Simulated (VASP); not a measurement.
# Ti8HC8 (a cell with a defect) in VASP: single point with PBE

Aim: the single point of Ti8HC8 (a cell with a defect) with PBE.

Everything below comes from runs of VASP 6.6.1. Logs are shortened: lines on timing, memory, paths and dates and some standing lists are left out, and cuts for length are marked.

## 1. The cell of the first run

The cell holds a defect, 17 atoms: a = 6.121 Å, b = 6.121 Å, c = 6.121 Å, α = 60.00°, β = 60.00°, γ = 60.00°.

## 2. Single point, PBE

INCAR reads:

```
SYSTEM = Ti8HC8
PREC     = Accurate       ! precision mode
ENCUT    = 520            ! plane-wave cutoff, eV
EDIFF    = 1E-6           ! SCF threshold, eV
ISMEAR   = -1             ! smearing method
SIGMA    = 0.05           ! smearing width, eV
LREAL    = .FALSE.        ! projectors in reciprocal space
LASPH    = .TRUE.         ! aspherical terms in the spheres
NELM     = 120            ! most SCF steps
ALGO     = Normal         ! electronic algorithm
ISIF     = 2              ! what is computed and relaxed
LWAVE    = .FALSE.        ! write WAVECAR
LCHARG   = .TRUE.         ! write CHGCAR
GGA      = PE             ! functional
LELF     = .TRUE.         ! ELF
LVHAR    = .TRUE.       
NBANDS   = 78             ! bands
GGA_COMPAT= .FALSE.
```

KPOINTS reads:

```
regular mesh
0
G
  3 3 3
  0 0 0
```

POSCAR reads:

```
Ti8HC8
1.0
    0.0000000000      4.3280000000      4.3280000000
    4.3280000000      0.0000000000      4.3280000000
    4.3280000000      4.3280000000      0.0000000000
Ti C H
8 8 1
Direct
    0.0024108133     -0.0062400647      0.0014311460
    0.0014973429     -0.0006976664      0.4991655499
    0.0022415665      0.5014770102      0.0013263632
    0.0023960259      0.5015704713      0.4936494917
    0.4999170518     -0.0007754159      0.0009533272
    0.5000414741     -0.0007022874      0.4991602357
    0.4946969732      0.5015666590      0.0014146257
    0.4999314926      0.5010449399      0.4991031654
    0.2501943161      0.2502913586      0.2492285120
    0.2537674445      0.2484881007      0.7483755776
    0.2501765250      0.7493860906      0.2492661738
    0.2502064464      0.7493605591      0.7501341266
    0.7492661738      0.2485221811      0.2528696858
    0.7493622921      0.2485591497      0.7484457024
    0.7511678604      0.7493575555      0.2492367144
    0.7492541590      0.7530191774      0.7483953327
    0.8754361137      0.3741715573     -0.1260063540
```

Potentials or basis: VASP PAW PBE potentials, release 64 (Ti_sv, C, H).

Started as:

```bash
$ cat potpaw_PBE.64/Ti_sv/POTCAR potpaw_PBE.64/C/POTCAR potpaw_PBE.64/H/POTCAR > POTCAR
$ mpirun -np 1 vasp_std > vasp.out
```

OUTCAR:

```text
SYSTEM = Ti8HC8
   PREC = Accurate
   ENCUT = 520
   EDIFF = 1E-6
   ISMEAR = -1
   LREAL = .FALSE.
   LASPH = .TRUE.
   NELM = 120
   ISIF = 2
   GGA = PE

 ion  position               nearest neighbor table
   1  0.002  0.994  0.001-  17 1.90  11 2.15  15 2.15  12 2.15  14 2.19  10 2.19  13 2.19
   2  0.001  0.999  0.499-  16 2.16  13 2.16  14 2.16  12 2.16   9 2.16  11 2.16
   3  0.002  0.501  0.001-  15 2.15  12 2.15   9 2.15  16 2.19  13 2.19  10 2.19
   4  0.002  0.502  0.494-  17 1.90  11 2.15  15 2.15   9 2.15  14 2.19  10 2.19  16 2.19
   5  0.500  0.999  0.001-  10 2.16  16 2.16  14 2.16   9 2.16  15 2.16  11 2.16
   6  0.500  0.999  0.499-  10 2.16  16 2.16  13 2.16  12 2.16   9 2.16  15 2.16
   7  0.495  0.502  0.001-  17 1.90  11 2.15  12 2.15   9 2.15  14 2.19  16 2.19  13 2.19
   8  0.500  0.501  0.499-  10 2.16  13 2.16  14 2.16  12 2.16  15 2.16  11 2.16
   9  0.250  0.250  0.249-   4 2.15   7 2.15   3 2.15   5 2.16   2 2.16   6 2.16
  10  0.254  0.248  0.748-   6 2.16   8 2.16   5 2.16   3 2.19   1 2.19   4 2.19
  11  0.250  0.749  0.249-   4 2.15   1 2.15   7 2.15   5 2.16   8 2.16   2 2.16
  12  0.250  0.749  0.750-   1 2.15   7 2.15   3 2.15   8 2.16   2 2.16   6 2.16
  13  0.749  0.249  0.253-   6 2.16   2 2.16   8 2.16   3 2.19   7 2.19   1 2.19
  14  0.749  0.249  0.748-   2 2.16   8 2.16   5 2.16   7 2.19   1 2.19   4 2.19
  15  0.751  0.749  0.249-   4 2.15   1 2.15   3 2.15   5 2.16   8 2.16   6 2.16
  16  0.749  0.753  0.748-   6 2.16   2 2.16   5 2.16   3 2.19   7 2.19   4 2.19
  17  0.875  0.374  0.874-   4 1.90   1 1.90   7 1.90

  LATTYP: Found a face centered cubic cell.
 ALAT       =     8.6560000000

  Lattice vectors:

 A1 = (   0.0000000000,   4.3280000000,   4.3280000000)
 A2 = (   4.3280000000,   0.0000000000,   4.3280000000)
 A3 = (   4.3280000000,   4.3280000000,   0.0000000000)

Analysis of symmetry for initial positions (statically):
=====================================================================
 Subroutine PRICEL returns:
 Original cell was already a primitive cell.

 Routine SETGRP: Setting up the symmetry group for a
 face centered cubic supercell.

 Subroutine GETGRP returns: Found  1 space group operations
 (whereof  1 operations were pure point group operations)
 out of a pool of 48 trial point group operations.

The static configuration has the point symmetry C_1 .

Analysis of symmetry for dynamics (positions and initial velocities):
=====================================================================
 Subroutine PRICEL returns:
 Original cell was already a primitive cell.

 Routine SETGRP: Setting up the symmetry group for a
 face centered cubic supercell.

 Subroutine GETGRP returns: Found  1 space group operations
 (whereof  1 operations were pure point group operations)
 out of a pool of 48 trial point group operations.

The dynamic configuration has the point symmetry C_1 .

 Subroutine INISYM returns: Found  1 space group operations
 (whereof  1 operations are pure point group operations),
 and found     1 'primitive' translations

----------------------------------------------------------------------------------------

                                     Primitive cell

  volume of cell :     162.1406

  direct lattice vectors                    reciprocal lattice vectors
     0.000000000  4.328000000  4.328000000    -0.115526802  0.115526802  0.115526802
     4.328000000  0.000000000  4.328000000     0.115526802 -0.115526802  0.115526802
     4.328000000  4.328000000  0.000000000     0.115526802  0.115526802 -0.115526802

  length of vectors
     6.120716298  6.120716298  6.120716298     0.200098291  0.200098291  0.200098291

  position of ions in fractional coordinates (direct lattice)
     0.002410813  0.993759935  0.001431146
     0.001497343  0.999302334  0.499165550
     0.002241566  0.501477010  0.001326363
     0.002396026  0.501570471  0.493649492
     0.499917052  0.999224584  0.000953327
     0.500041474  0.999297713  0.499160236
[... 9 lines left out ...]
     0.749254159  0.753019177  0.748395333
     0.875436114  0.374171557  0.873993646

  ion indices of the primitive-cell ions
   primitive index   ion index
                 1           1
                 2           2
                 3           3
                 4           4
                 5           5
                 6           6
[... 9 lines left out ...]
                16          16
                17          17

----------------------------------------------------------------------------------------

 KPOINTS: regular mesh

Automatic generation of k-mesh.
 Grid dimensions read from file:
 generate k-points for:    3    3    3

 Generating k-lattice:

  Cartesian coordinates                     Fractional coordinates (reciprocal lattice)
    -0.038508934  0.038508934  0.038508934     0.333333333  0.000000000  0.000000000
     0.038508934 -0.038508934  0.038508934     0.000000000  0.333333333  0.000000000
     0.038508934  0.038508934 -0.038508934     0.000000000  0.000000000  0.333333333

  Length of vectors
     0.066699430  0.066699430  0.066699430

  Shift w.r.t. Gamma in fractional coordinates (k-lattice)
     0.000000000  0.000000000  0.000000000

 Subroutine IBZKPT returns following result:
 ===========================================

 Found     14 irreducible k-points:

 Following reciprocal coordinates:
            Coordinates               Weight
  0.000000  0.000000  0.000000      1.000000
  0.333333  0.000000  0.000000      2.000000
  0.000000  0.333333  0.000000      2.000000
  0.000000  0.000000  0.333333      2.000000
  0.333333  0.333333  0.333333      2.000000
  0.333333  0.333333  0.000000      2.000000
  0.000000  0.333333  0.333333      2.000000
  0.333333  0.000000  0.333333      2.000000
 -0.333333  0.333333  0.000000      2.000000
  0.000000 -0.333333  0.333333      2.000000
  0.333333  0.000000 -0.333333      2.000000
  0.333333  0.333333 -0.333333      2.000000
 -0.333333  0.333333 -0.333333      2.000000
  0.333333 -0.333333 -0.333333      2.000000
   k-points           NKPTS =     14   k-points in BZ     NKDIM =     14   number of bands    NBANDS=     78
   number of dos      NEDOS =    301   number of ions     NIONS =     17
   total plane-waves  NPLWV = 110592
   dimension x,y,z NGX =    48 NGY =   48 NGZ =   48
   dimension x,y,z NGXF=    96 NGYF=   96 NGZF=   96
   ions per type =               8   8   1
   NGX,Y,Z   is equivalent  to a cutoff of  13.04, 13.04, 13.04 a.u.
   NGXF,Y,Z  is equivalent  to a cutoff of  26.07, 26.07, 26.07 a.u.
 SYSTEM =  Ti8HC8
   PREC   = accura    normal or accurate (medium, high low for compatibility)
   ISTART =      0    job   : 0-new  1-cont  2-samecut
   ICHARG =      2    charge: 1-file 2-atom 10-const
   ISPIN  =      1    spin polarized calculation?
   LNONCOLLINEAR =      F non collinear calculations
   LSORBIT =      F    spin-orbit coupling
   LASPH  =      T    aspherical Exc in radial PAW
   ENCUT  =  520.0 eV  38.22 Ry    6.18 a.u.  11.38 11.38 11.38*2*pi/ulx,y,z
   NELM   =    120;   NELMIN=  2; NELMDL= -5     # of ELM steps
   EDIFF  = 0.1E-05   stopping-criterion for ELM
   LREAL  =      F    real-space projection
   EDIFFG = 0.1E-04   stopping-criterion for IOM
   NSW    =      0    number of steps for IOM
   IBRION =     -1    ionic relax: 0-MD 1-quasi-New 2-CG
   NFREE  =      0    steps in history (QN), initial steepest desc. (CG)
   ISIF   =      2    stress and relaxation
   ISYM   =      2    0-nonsym 1-usesym 2-fastsym
   POTIM  = 0.5000    time-step for ionic-motion
   TEBEG  =    0.0;   TEEND  =   0.0 temperature during run
   PSTRESS=    0.0 pullay stress
   NELECT =     129.0000    total number of electrons
   NUPDOWN=      -1.0000    fix difference up-down
   EMIN   =  10.00;   EMAX   =-10.00  energy-range for DOS
   EFERMI =   0.00;   METHOD = LEGACY
   ISMEAR =    -1;   SIGMA  =   0.05  broadening in eV -4-tet -1-fermi 0-gaus
   EFERMI_NEDOS =   21; number of points for ismear=-14 and -15
   IALGO  =     38    algorithm
   IMIX   =      4    mixing-type and parameters
     AMIX     =   0.40;   BMIX     =  1.00
     AMIX_MAG =   1.60;   BMIX_MAG =  1.00
  volume/ion in A,a.u.               =       9.54        64.36
  Fermi-wavevector in a.u.,A,eV,Ry     =   1.516960  2.866639 31.309290  2.301168
  Thomas-Fermi vector in A             =   2.626280
   LORBIT       =      0    0 simple, 1 ext, 2 COOP (PROOUT), +10 PAW based schemes
   GGA     = PE    functional components
   LHFCALC =     F    Hartree Fock is set to
   AEXX    =    0.0000 exact exchange contribution
   IVDW    =     0    specifies the selected vdW correction
   LEPSILON=     F    determine dielectric tensor
   LRPA    =     F    only Hartree local field effects (RPA)
 non-spin polarized calculation
  energy-cutoff  :      520.00
  volume of cell :      162.14
 maximum number of plane-waves:      4395
 NGX is ok and might be reduce to    48

 number of electron     129.0000000 magnetization

 Free energy of the ion-electron system (eV)
  ---------------------------------------------------
  ext. energy  EPLUGINS =         0.00000000
  ---------------------------------------------------
  free energy    TOTEN  =      -151.64827350 eV

  energy without entropy =     -151.63341841  energy(sigma->0) =     -151.64084595

 E-fermi :   9.8965     XC(G=0): -12.7771

 val. band max:        9.5158701716   @ k =   0.0000   0.0000   0.0000
 cond. band min:       9.9700527248   @ k =   0.0000   0.0000   0.3333
 fundamental gap:      0.4541825532
 Fermi energy:         9.8964988360

 k-point     1 :       0.0000    0.0000    0.0000
  band No.  band energies     occupation
      1     -47.0144      2.00000
      2     -46.9436      2.00000
      3     -46.9436      2.00000
      4     -46.9436      2.00000
      5     -46.9319      2.00000
      6     -46.9018      2.00000
[... 68 lines left out ...]
     75      12.2735      0.00000
     76      12.4100      0.00000
[... 1025 lines left out ...]
     75      12.1368      0.00000
     76      12.1896      0.00000
 [bands above 76 left out]

------------------------ aborting loop because EDIFF is reached ----------------------------------------

  FORCE on cell =-STRESS in cart. coord.  units (eV):
  Direction    XX          YY          ZZ          XY          YZ          ZX
  --------------------------------------------------------------------------------------
  -------------------------------------------------------------------------------------
  Total        3.6058541      3.6041287      3.6041043     -0.0172054     -0.0378188     -0.0192985
  in kB       35.6309154     35.6138664     35.6136252     -0.1700131     -0.3737027     -0.1906967
  external PRESSURE =      35.6194690 kB  Pullay stress =       0.0000000 kB

 VOLUME and BASIS-vectors are now :
 -----------------------------------------------------------------------------
  energy-cutoff  :      520.00
  volume of cell :      162.14
      direct lattice vectors                 reciprocal lattice vectors
     0.000000000  4.328000000  4.328000000    -0.115526802  0.115526802  0.115526802
     4.328000000  0.000000000  4.328000000     0.115526802 -0.115526802  0.115526802
     4.328000000  4.328000000  0.000000000     0.115526802  0.115526802 -0.115526802

 POSITION                                       TOTAL-FORCE (eV/Angst)
 -----------------------------------------------------------------------------------
      4.30719      0.01663      4.31143        -0.011673      0.012614     -0.014649
      6.48537      2.16687      4.33146         0.003439     -0.005876     -0.005883
      2.17613      0.01544      2.18009         0.014088      0.015937      0.014116
      4.30731      2.14689      2.18117        -0.014730     -0.015704      0.013681
      4.32877      2.16777      6.48829        -0.021060     -0.017508      0.016402
      6.48533      4.32455      6.48914         0.003949      0.005353      0.005327
[... 9 lines left out ...]
      6.49812      6.48183      6.50184        -0.003248      0.005139     -0.002988
      5.40206      7.57153      5.40830         0.003911      0.002555      0.001383
 -----------------------------------------------------------------------------------
    total drift:                               -0.000019     -0.000038     -0.000013

  FREE ENERGIE OF THE ION-ELECTRON SYSTEM (eV)
  ---------------------------------------------------
  free  energy   TOTEN  =      -151.6482734952 eV

  energy  without entropy=     -151.6334184084  energy(sigma->0) =     -151.64084595
```

Run time: 3.5 min. Hardware: 1 thread of Intel Xeon (Emerald Rapids), shared host; peak memory 0.39 GiB.

What came out:

| Property | Result |
| --- | --- |
| Free energy | -151.6483 eV |
| Pressure | 3.6 GPa |
| Largest force | 0.032 eV/Å |
| Band gap on the k mesh | zero (an odd number of electrons rules out a gap without spin polarisation) |

Forces on the atoms (eV/Å):
```
Ti  -0.012  0.013 -0.015
Ti   0.003 -0.006 -0.006
Ti   0.014  0.016  0.014
Ti  -0.015 -0.016  0.014
Ti  -0.021 -0.018  0.016
Ti   0.004  0.005  0.005
Ti   0.012 -0.014 -0.015
Ti  -0.020  0.015 -0.016
C    0.006  0.002  0.000
C    0.008 -0.003 -0.002
C    0.005  0.002  0.003
C    0.007  0.001  0.001
C   -0.002 -0.003  0.005
C    0.003 -0.001  0.000
C    0.006 -0.002 -0.002
C   -0.003  0.005 -0.003
H    0.004  0.003  0.001
```

Caveat: the k points lie up to 0.42 Å⁻¹ apart, too coarse for converged energies and pressures of a metal; an odd number of electrons without spin polarisation forces a metal; a magnetic or distorted state may lie lower.

The gap in the log of VASP goes by the Fermi energy; the results here count the filled bands.